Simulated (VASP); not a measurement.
# NaHF2 (R3m) in VASP: electric field gradients with LDA

Aim: the electric field gradients of NaHF2 with LDA.

Everything below comes from runs of VASP 6.6.1. Logs are shortened: lines on timing, memory, paths and dates and some standing lists are left out, and cuts for length are marked.

## 1. The cell of the first run

Symmetry: R3m, No. 160, trigonal system. The conventional cell has a = 3.395 Å, b = 3.395 Å, c = 13.712 Å, α = 90.00°, β = 90.00°, γ = 120.00°. Within 3.0 Å of Na (site symmetry 3m) lie 6 F at 2.26 to 2.27 Å and 3 H at 2.99 Å. Within 1.5 Å of H (site symmetry 3m) lie 2 F at 1.11 to 1.19 Å. Within 1.6 Å of F (site symmetry 3m) lie 1 H at 1.19 Å. F (site symmetry 3m) has 1 H at 1.11 Å within 1.5 Å.

## 2. Electric field gradients, LDA (shortest bond scaled by 1.05)

INCAR

```
SYSTEM = NaHF2
PREC = Accurate ; ENCUT = 520
EDIFF = 1E-8 ; ISMEAR = -1
SIGMA = 0.03 ; LREAL = .False.
LASPH = .True. ; NELM = 100
ALGO = Normal ; ISIF = 2
LWAVE = .False. ; LCHARG = .False.
LEFG = .True. ; NBANDS = 19
```

KPOINTS

```
regular mesh
0
Gamma
  7 7 7
  0 0 0
```

POSCAR

```
NaHF2
1.0
    1.6972920983      0.9799320498      4.5708320076
   -1.6972920983      0.9799320498      4.5708320076
    0.0000000000     -1.9598640997      4.5708320076
Na H F
1 1 2
Direct
    0.0000000000      0.0000000000      0.0000000000
    0.4979270295      0.4979270295      0.4979270295
    0.5849917905      0.5849917905      0.5849917905
    0.4170811800      0.4170811800      0.4170811800
```

Potentials or basis: VASP PAW LDA potentials, release 64 (Na_pv, H, F).

Started as:

```bash
> cat potpaw_LDA.64/Na_pv/POTCAR potpaw_LDA.64/H/POTCAR potpaw_LDA.64/F/POTCAR > POTCAR
> mpirun -np 1 vasp_std > vasp.out
```

OUTCAR:

```text
SYSTEM = NaHF2
   PREC = Accurate
   ENCUT = 520
   EDIFF = 1E-8
   ISMEAR = -1
   LREAL = .False.
   LASPH = .True.
   NELM = 100
   ISIF = 2

 ion  position               nearest neighbor table
   1  0.000  0.000  0.000-   3 2.26   3 2.26   3 2.26   4 2.27   4 2.27   4 2.27
   2  0.498  0.498  0.498-   4 1.11   3 1.19
   3  0.585  0.585  0.585-   2 1.19   1 2.26   1 2.26   1 2.26
   4  0.417  0.417  0.417-   2 1.11   1 2.27   1 2.27   1 2.27

  LATTYP: Found a trigonal (rhomboedric) cell.
 ALAT       =     4.9732858887
 COS(alpha) =     0.7670534280

  Lattice vectors:

 A1 = (   1.6972920983,   0.9799320498,   4.5708320076)
 A2 = (  -1.6972920983,   0.9799320498,   4.5708320076)
 A3 = (   0.0000000000,  -1.9598640997,   4.5708320076)

Analysis of symmetry for initial positions (statically):
=====================================================================
 Subroutine PRICEL returns:
 Original cell was already a primitive cell.

 Routine SETGRP: Setting up the symmetry group for a
 trigonal (rhombohedral) supercell.

 Subroutine GETGRP returns: Found  6 space group operations
 (whereof  6 operations were pure point group operations)
 out of a pool of 12 trial point group operations.

The static configuration has the point symmetry C_3v.

Analysis of symmetry for dynamics (positions and initial velocities):
=====================================================================
 Subroutine PRICEL returns:
 Original cell was already a primitive cell.

 Routine SETGRP: Setting up the symmetry group for a
 trigonal (rhombohedral) supercell.

 Subroutine GETGRP returns: Found  6 space group operations
 (whereof  6 operations were pure point group operations)
 out of a pool of 12 trial point group operations.

The dynamic configuration has the point symmetry C_3v.

 Subroutine INISYM returns: Found  6 space group operations
 (whereof  6 operations are pure point group operations),
 and found     1 'primitive' translations

----------------------------------------------------------------------------------------

                                     Primitive cell

  volume of cell :      45.6141

  direct lattice vectors                    reciprocal lattice vectors
     1.697292098  0.979932050  4.570832008     0.294586890  0.170079820  0.072926183
    -1.697292098  0.979932050  4.570832008    -0.294586890  0.170079820  0.072926183
     0.000000000 -1.959864100  4.570832008     0.000000000 -0.340159640  0.072926183

  length of vectors
     4.973285889  4.973285889  4.973285889     0.347889076  0.347889076  0.347889076

  position of ions in fractional coordinates (direct lattice)
     0.000000000  0.000000000  0.000000000
     0.497927029  0.497927029  0.497927029
     0.584991790  0.584991790  0.584991790
     0.417081180  0.417081180  0.417081180

  ion indices of the primitive-cell ions
   primitive index   ion index
                 1           1
                 2           2
                 3           3
                 4           4

----------------------------------------------------------------------------------------

 KPOINTS: regular mesh

Automatic generation of k-mesh.
 Grid dimensions read from file:
 generate k-points for:    7    7    7

 Generating k-lattice:

  Cartesian coordinates                     Fractional coordinates (reciprocal lattice)
     0.042083841  0.024297117  0.010418026     0.142857143 -0.000000000 -0.000000000
    -0.042083841  0.024297117  0.010418026    -0.000000000  0.142857143 -0.000000000
     0.000000000 -0.048594234  0.010418026     0.000000000  0.000000000  0.142857143

  Length of vectors
     0.049698439  0.049698439  0.049698439

  Shift w.r.t. Gamma in fractional coordinates (k-lattice)
     0.000000000  0.000000000  0.000000000

 Subroutine IBZKPT returns following result:
 ===========================================

 Found     44 irreducible k-points:

 Following reciprocal coordinates:
            Coordinates               Weight
  0.000000  0.000000  0.000000      1.000000
  0.142857  0.000000 -0.000000      6.000000
  0.285714 -0.000000 -0.000000      6.000000
  0.428571 -0.000000  0.000000      6.000000
  0.142857  0.142857 -0.000000      6.000000
  0.285714  0.142857 -0.000000     12.000000
[... 16 lines left out ...]
  0.285714  0.285714  0.142857      6.000000
  0.428571  0.285714  0.142857     12.000000
 [... further k-points ...]
   k-points           NKPTS =     44   k-points in BZ     NKDIM =     44   number of bands    NBANDS=     19
   number of dos      NEDOS =    301   number of ions     NIONS =      4
   total plane-waves  NPLWV =  64000
   dimension x,y,z NGX =    40 NGY =   40 NGZ =   40
   dimension x,y,z NGXF=    80 NGYF=   80 NGZF=   80
   ions per type =               1   1   2
   NGX,Y,Z   is equivalent  to a cutoff of  13.37, 13.37, 13.37 a.u.
   NGXF,Y,Z  is equivalent  to a cutoff of  26.74, 26.74, 26.74 a.u.
 SYSTEM =  NaHF2
   PREC   = accura    normal or accurate (medium, high low for compatibility)
   ISTART =      0    job   : 0-new  1-cont  2-samecut
   ICHARG =      2    charge: 1-file 2-atom 10-const
   ISPIN  =      1    spin polarized calculation?
   LNONCOLLINEAR =      F non collinear calculations
   LSORBIT =      F    spin-orbit coupling
   LASPH  =      T    aspherical Exc in radial PAW
   ENCUT  =  520.0 eV  38.22 Ry    6.18 a.u.   9.25  9.25  9.25*2*pi/ulx,y,z
   NELM   =    100;   NELMIN=  2; NELMDL= -5     # of ELM steps
   EDIFF  = 0.1E-07   stopping-criterion for ELM
   LREAL  =      F    real-space projection
   EDIFFG = 0.1E-06   stopping-criterion for IOM
   NSW    =      0    number of steps for IOM
   IBRION =     -1    ionic relax: 0-MD 1-quasi-New 2-CG
   NFREE  =      0    steps in history (QN), initial steepest desc. (CG)
   ISIF   =      2    stress and relaxation
   ISYM   =      2    0-nonsym 1-usesym 2-fastsym
   POTIM  = 0.5000    time-step for ionic-motion
   TEBEG  =    0.0;   TEEND  =   0.0 temperature during run
   PSTRESS=    0.0 pullay stress
   NELECT =      22.0000    total number of electrons
   NUPDOWN=      -1.0000    fix difference up-down
   EMIN   =  10.00;   EMAX   =-10.00  energy-range for DOS
   EFERMI =   0.00;   METHOD = LEGACY
   ISMEAR =    -1;   SIGMA  =   0.03  broadening in eV -4-tet -1-fermi 0-gaus
   EFERMI_NEDOS =   21; number of points for ismear=-14 and -15
   IALGO  =     38    algorithm
   IMIX   =      4    mixing-type and parameters
     AMIX     =   0.40;   BMIX     =  1.00
     AMIX_MAG =   1.60;   BMIX_MAG =  1.00
  volume/ion in A,a.u.               =      11.40        76.95
  Fermi-wavevector in a.u.,A,eV,Ry     =   1.283855  2.426134 22.426267  1.648284
  Thomas-Fermi vector in A             =   2.416083
   LORBIT       =      0    0 simple, 1 ext, 2 COOP (PROOUT), +10 PAW based schemes
   GGA     = CA    functional components
   LHFCALC =     F    Hartree Fock is set to
   AEXX    =    0.0000 exact exchange contribution
   IVDW    =     0    specifies the selected vdW correction
   LEPSILON=     F    determine dielectric tensor
   LRPA    =     F    only Hartree local field effects (RPA)
 non-spin polarized calculation
  energy-cutoff  :      520.00
  volume of cell :       45.61
 maximum number of plane-waves:      1262
 NGX is ok and might be reduce to    40
   NGX = 19   NGY = 19   NGZ = 19

 number of electron      22.0000003 magnetization

 Free energy of the ion-electron system (eV)
  ---------------------------------------------------
  ext. energy  EPLUGINS =         0.00000000
  ---------------------------------------------------
  free energy    TOTEN  =       -18.76127486 eV

  energy without entropy =      -18.76127486  energy(sigma->0) =      -18.76127486

 E-fermi :  -3.3772     XC(G=0):  -9.0513

 val. band max:       -4.0315142273   @ k =   0.4286   0.4286   0.4286
 cond. band min:       2.6401256336   @ k =   0.0000   0.0000   0.0000
 fundamental gap:      6.6716398608
 Fermi energy:        -3.3771504210

 k-point     1 :       0.0000    0.0000    0.0000
  band No.  band energies     occupation
      1     -24.3024      2.00000
      2     -23.1474      2.00000
      3     -22.1751      2.00000
      4     -22.1751      2.00000
      5     -21.8650      2.00000
      6      -9.0812      2.00000
[... 11 lines left out ...]
     18      17.2769      0.00000
     19      17.2769      0.00000
[... 489 lines left out ...]
      3     -22.1935      2.00000
      4     -22.1248      2.00000
      5     -21.9773      2.00000
      6      -8.6336      2.00000
[... 11 lines left out ...]
     18      15.5424      0.00000
     19      16.5163      0.00000

 [... further k-points ...]
[... 5 lines left out ...]
  --------------------------------------------------------------------------------------
  -------------------------------------------------------------------------------------
  Total       -0.4196615     -0.4196615     -0.8057248     -0.0000000      0.0000000      0.0000000
  in kB      -14.7404478    -14.7404478    -28.3007702     -0.0000000      0.0000000      0.0000000
  external PRESSURE =     -19.2605553 kB  Pullay stress =       0.0000000 kB

 VOLUME and BASIS-vectors are now :
 -----------------------------------------------------------------------------
  energy-cutoff  :      520.00
  volume of cell :       45.61
      direct lattice vectors                 reciprocal lattice vectors
     1.697292098  0.979932050  4.570832008     0.294586890  0.170079820  0.072926183
    -1.697292098  0.979932050  4.570832008    -0.294586890  0.170079820  0.072926183
     0.000000000 -1.959864100  4.570832008     0.000000000 -0.340159640  0.072926183

 POSITION                                       TOTAL-FORCE (eV/Angst)
 -----------------------------------------------------------------------------------
      0.00000      0.00000      0.00000         0.000000      0.000000     -0.068053
      0.00000     -0.00000      6.82782         0.000000     -0.000000      0.420220
      0.00000     -0.00000      8.02170         0.000000      0.000000     -0.295790
      0.00000     -0.00000      5.71922         0.000000      0.000000     -0.056377
 -----------------------------------------------------------------------------------
    total drift:                               -0.000000     -0.000000      0.000096

  FREE ENERGIE OF THE ION-ELECTRON SYSTEM (eV)
  ---------------------------------------------------
  free  energy   TOTEN  =       -18.7612748620 eV

  energy  without entropy=      -18.7612748620  energy(sigma->0) =      -18.76127486

 Electric field gradients (V/A^2)
---------------------------------------------------------------------
 ion       V_xx      V_yy      V_zz      V_xy      V_xz      V_yz
---------------------------------------------------------------------
   1      -2.641    -2.641     5.281    -0.000     0.000     0.000
   2      -5.353    -5.353    10.707    -0.000     0.000    -0.000
   3     -44.724   -44.724    89.448    -0.000    -0.000     0.000
   4     -54.786   -54.786   109.572    -0.000    -0.000     0.000
---------------------------------------------------------------------

 Electric field gradients after diagonalization (V/A^2)
 (convention: |V_zz| > |V_xx| > |V_yy|)
----------------------------------------------------------------------
 ion       V_xx      V_yy      V_zz     asymmetry (V_yy - V_xx)/ V_zz
----------------------------------------------------------------------
   1      -2.641    -2.641     5.281       0.000
   2      -5.353    -5.353    10.707       0.000
   3     -44.724   -44.724    89.448       0.000
   4     -54.786   -54.786   109.572       0.000
----------------------------------------------------------------------

           NMR quadrupolar parameters

 Cq : quadrupolar parameter    Cq=e*Q*V_zz/h
 eta: asymmetry parameters     (V_yy - V_xx)/ V_zz
 Q  : nuclear electric quadrupole moment in mb (millibarn)
----------------------------------------------------------------------
 ion       Cq(MHz)       eta       Q (mb)
----------------------------------------------------------------------
   1       0.013       0.000       1.000
   2       0.026       0.000       1.000
   3       0.216       0.000       1.000
   4       0.265       0.000       1.000
----------------------------------------------------------------------
```

Run time: 26 s. Hardware: 1 thread of Intel Xeon 6975P-C (Granite Rapids), shared host; peak memory 0.2 GiB.

Results:

```yaml
Free_energy: -18.7613 eV
Pressure: -1.9 GPa
Largest_force: 0.420 eV/Å
Band_gap_on_the_k_mesh: 6.67 eV, indirect (least direct gap 6.85 eV)
```

Forces in eV/Å, atoms in the order of the input:
```
Na   0.000  0.000 -0.068
H    0.000  0.000  0.420
F    0.000  0.000 -0.296
F    0.000  0.000 -0.056
```

Levels at points of the mesh, in eV from the valence-band top:
```
           k point  band 9  band 10  band 11  band 12  band 13  band 14
(0.00, 0.00, 0.00)   -0.25    -0.18    -0.18     6.67    13.00    14.31
```

Electric field gradients, principal values (V/Å²):
```
atom    least   middle  greatest (by size)
1 Na   -2.641   -2.641               5.281
 2 H   -5.353   -5.353              10.707
 3 F  -44.724  -44.724              89.448
 4 F  -54.786  -54.786             109.572
```

Caveat: the cell differs from its parent crystal (shortest bond scaled by 1.05); without QUAD_EFG the Cq values of the log hold for a quadrupole moment of 1 mb, not for the nuclei. A k mesh can miss the band edges.
